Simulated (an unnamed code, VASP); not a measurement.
LiCl in VASP and in the unnamed code

```
Li Cl
1.0
     0.00000    2.54424    2.54424
     2.54424    0.00000    2.54424
     2.54424    2.54424    0.00000
Li Cl
1 1
Direct
  0.00000 0.00000 0.00000
  0.50000 0.50000 0.50000
```

Alike in both runs: task single point; functional PBE; k mesh 8 × 8 × 8; occupations gaussian, width 0.02 eV; no spin polarisation.

|  | VASP | unnamed code |
| --- | --- | --- |
| version | VASP 6.6.1 | unnamed code |
| potentials or method | VASP PAW PBE potentials, release 64 (Li_sv, Cl) | scalar-relativistic, plane waves, PAW |
| plane-wave cutoff (eV) | 750 | 420 |
| valence electrons in the cell | 10 | 10 |

The unnamed code gave:

| Item | Value |
| --- | --- |
| gap on the k mesh at the Fermi level (eV) | 6.47 |
| least direct gap on the mesh (eV) | 6.47 |
| pressure (GPa) | 1.2 |

**Question.** What did VASP give for the same quantities?

**Answer.** gap on the k mesh at the Fermi level (eV): 6.48; least direct gap on the mesh (eV): 6.48; pressure (GPa): 1.2.

Time and hardware:

- unnamed code: 3.7 s of wall time on 1 thread (processor not recorded), started by `dft run input.yaml --threads 1 --pin off --max-ram 1331MiB --backend cpu --events-out ev --progress --plain --runs-dir out`.

Each time is that of a single run on a shared host, so it is rough. A run may also have computed things that aren't shown. The unnamed code was a development build.
